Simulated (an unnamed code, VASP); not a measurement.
Two plane-wave programs on HfN

```
CELL_PARAMETERS angstrom
3.21598 0.00000 0.00000
0.00000 3.21598 0.00000
0.00000 0.00000 22.82210
ATOMIC_POSITIONS crystal
Hf 0.00000 0.00000 0.35535
Hf 0.50000 0.50000 0.45208
Hf 0.00000 0.00000 0.54792
Hf 0.50000 0.50000 0.64465
N 0.50000 0.50000 0.34862
N 0.00000 0.00000 0.44823
N 0.50000 0.50000 0.55177
N 0.00000 0.00000 0.65138
```

Alike in both runs: task single point; functional PBE; k mesh 11 × 11 × 1; occupations fermi-dirac, width 0.08 eV; no spin polarisation.

|  | VASP | unnamed code |
| --- | --- | --- |
| version | VASP 6.6.1 | unnamed code |
| potentials or method | VASP PAW PBE potentials, release 64 (Hf_pv, N) | PAW with the unnamed code's default frozen-core files, scalar-relativistic |
| plane-wave cutoff (eV) | 520 | 420 |
| valence electrons in the cell | 60 | 124 |

The unnamed code gave:

| Quantity | Value |
| --- | --- |
| rms of the force components (eV/Å) | 0.000 |

Q: What did VASP give for the same quantities?

A: rms of the force components (eV/Å): 0.030.

VASP's potentials hold 60 valence electrons a cell and the unnamed code's 124, so a difference there can come from the potentials and not from the codes.

Spin-orbit coupling is off throughout.

How long it took:

|  | VASP | unnamed code |
| --- | --- | --- |
| wall time | not given | 37 s |
| run on | 1 core | 3 threads |
| processor | Intel Xeon 8259CL | Intel Xeon Platinum 8375C (Ice Lake) |
| launch command | `mpirun -np 1 vasp_std > vasp.out` | `dft run input.yaml --threads 3 --pin off --max-ram 8192MiB --backend cpu --events-out ev --progress --plain --runs-dir out` |

Each time is that of a single run on a shared host, so it is rough. A time includes anything else that the run computed. The unnamed code was a development build.
